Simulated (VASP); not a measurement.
Zn36H2SO36: single point with PBE+D4

Zn36H2SO36, a slab with vacuum:

```xyz
75
Lattice="9.7500 0.0000 0.0000 0.0000 10.4140 0.0000 0.0000 0.0000 22.0674" Properties=species:S:1:pos:R:3 pbc="T T T"
Zn    1.6250    0.0000    2.5000
Zn    0.0000    2.6035    3.4382
Zn   -0.0166    0.0023    5.3616
Zn    1.6091    2.6685    6.2299
Zn    1.5382    0.0276    8.1727
Zn   -0.0084    2.8376    8.7790
Zn    1.6250    5.2070    2.5000
Zn    0.0000    7.8105    3.4382
Zn   -0.0150    5.2714    5.3599
Zn    1.6504    7.8237    6.3172
Zn    1.6178    5.2815    8.2602
Zn   -0.0207    7.9877    8.8615
Zn    4.8750    0.0000    2.5000
Zn    3.2500    2.6035    3.4382
Zn    3.2265    0.0433    5.3239
Zn    4.8785    2.6242    6.2072
Zn    4.9822   -0.0280    8.1139
Zn    3.2691    2.8905    8.7293
Zn    4.8750    5.2070    2.5000
Zn    3.2500    7.8105    3.4382
Zn    3.2438    5.2434    5.3484
Zn    4.8765    7.8565    6.1839
Zn    4.9105    5.2974    8.1494
Zn    3.3718    7.6937    9.2192
Zn    8.1250    0.0000    2.5000
Zn    6.5000    2.6035    3.4382
Zn    6.5379    0.0208    5.3455
Zn    8.1330    2.6476    6.2480
Zn    8.1073   -0.0306    8.3210
Zn    6.4872    2.7927    8.7679
Zn    8.1250    5.2070    2.5000
Zn    6.5000    7.8105    3.4382
Zn    6.5155    5.2435    5.3502
Zn    8.0841    7.8346    6.3543
Zn    8.0944    5.2722    8.2995
Zn    6.3537    7.9040    9.2368
O     1.6250    1.9630    2.5000
O     0.0000    4.5665    3.4382
O    -0.0001    1.9854    5.3652
O     1.6155    4.6427    6.2934
O     1.6404    2.0026    8.1885
O    -0.0013    4.6690    9.1088
O     1.6250    7.1700    2.5000
O     0.0000    9.7735    3.4382
O    -0.0107    7.2451    5.4224
O     1.6342    9.8181    6.2889
O     1.6896    7.2817    8.2908
O     0.0208    9.8445    9.1647
O     4.8750    1.9630    2.5000
O     3.2500    4.5665    3.4382
O     3.2296    2.0110    5.3617
O     4.8774    4.5930    6.2326
O     4.8505    1.9577    8.1559
O     3.2824    4.7098    9.0751
O     4.8750    7.1700    2.5000
O     3.2500    9.7735    3.4382
O     3.2224    7.2096    5.3408
O     4.8632    9.8474    6.2151
O     4.8785    7.2515    8.0117
O     3.2529    9.7930    9.0830
O     8.1250    1.9630    2.5000
O     6.5000    4.5665    3.4382
O     6.5162    1.9952    5.3605
O     8.1267    4.6280    6.3103
O     8.1303    1.9742    8.1829
O     6.4611    4.6200    9.1033
O     8.1250    7.1700    2.5000
O     6.5000    9.7735    3.4382
O     6.5288    7.2103    5.3424
O     8.1276    9.8202    6.3205
O     8.0407    7.2575    8.3141
O     6.4731    9.8258    9.1310
S     4.8251    7.4337   11.0611
H     4.8315    6.0849   10.9153
H     3.2960   10.1307    9.9926
```

```
Program             : VASP 6.6.1
Task                : single point
Functional          : PBE
Dispersion          : D4
Potentials or basis : VASP PAW PBE potentials, release 64 (Zn, O, S, H)
Cutoff              : 520 eV
k mesh              : 1 × 1 × 1
Occupations         : gaussian, width 0.03 eV
Spin                : no spin polarisation
```

```json
{
  "Largest force": "1.580 eV/Å",
  "Band gap on the k mesh": "0.71 eV",
  "Dispersion energy per atom": "-0.183 eV"
}
```

Forces in eV/Å, atoms in the order of the input:
```
Zn  -0.019  1.134  1.061
Zn  -0.008 -0.802 -0.611
Zn   0.007  0.000 -0.017
Zn  -0.002 -0.001  0.014
Zn   0.038  0.001 -0.008
Zn   0.003 -0.045  0.026
Zn   0.008  1.148  1.077
Zn  -0.019 -0.872 -0.401
Zn   0.001 -0.006 -0.023
Zn  -0.005  0.002  0.014
Zn   0.005  0.008 -0.017
Zn   0.002 -0.036  0.027
Zn   0.020  1.130  1.086
Zn  -0.008 -0.748 -0.699
Zn  -0.004 -0.003 -0.014
Zn  -0.001 -0.004  0.012
Zn  -0.046  0.001 -0.014
Zn  -0.004 -0.037  0.023
Zn   0.003  1.143  1.091
Zn  -0.038 -0.820 -0.681
Zn   0.003 -0.004 -0.015
Zn  -0.003  0.010 -0.019
Zn  -0.001  0.002 -0.006
Zn   0.008 -0.002  0.049
Zn  -0.002  1.133  1.069
Zn   0.016 -0.772 -0.655
Zn   0.003  0.001 -0.015
Zn  -0.001  0.000  0.011
Zn   0.011  0.011 -0.021
Zn  -0.002 -0.048  0.023
Zn  -0.011  1.152  1.065
Zn   0.056 -0.815 -0.655
Zn   0.001 -0.003 -0.016
Zn   0.000 -0.003  0.013
Zn   0.000  0.003 -0.016
Zn  -0.006 -0.048  0.040
O   -0.001 -0.533  0.124
O   -0.007  0.219 -0.470
O    0.001 -0.003 -0.009
O    0.000  0.011  0.023
O    0.003 -0.021 -0.023
O   -0.002  0.066  0.043
O   -0.074 -0.521  0.119
O    0.007  0.192 -0.557
O   -0.005  0.016 -0.013
O    0.002 -0.001  0.003
O    0.003 -0.002 -0.021
O   -0.005  0.047  0.059
O   -0.009 -0.528  0.143
O   -0.023  0.164 -0.652
O    0.002  0.000 -0.009
O   -0.003 -0.005  0.014
O   -0.002 -0.029 -0.018
O    0.005  0.067  0.042
O   -0.005 -0.512  0.109
O   -0.031  0.198 -0.723
O    0.008  0.003 -0.007
O   -0.006 -0.001  0.000
O    0.020  0.002 -0.001
O    0.000 -0.032 -0.082
O    0.008 -0.531  0.121
O    0.026  0.157 -0.643
O    0.005 -0.001 -0.013
O   -0.002  0.004  0.024
O   -0.001 -0.037 -0.026
O   -0.007  0.058  0.038
O    0.074 -0.531  0.108
O    0.025  0.208 -0.666
O    0.000  0.004 -0.009
O   -0.003  0.004  0.027
O   -0.031 -0.006 -0.017
O    0.012  0.018  0.053
S    0.009 -0.071  0.001
H   -0.003  0.073  0.007
H    0.003  0.041  0.103
```

Levels at points of the mesh, in eV from the valence-band top:
```
           k point  band 326  band 327  band 328  band 329  band 330  band 331
(0.00, 0.00, 0.00)     -0.25     -0.22      0.00      0.71      1.80      2.27
```

It took 98 min on 1 thread of AMD EPYC 7R13, on a shared host, peak memory 1.9 GiB.

Caveat: the k points lie up to 0.64 Å⁻¹ apart; there is no dipole correction, which matters where the two faces differ; semilocal functionals underestimate gaps, and a narrow one can read as zero.
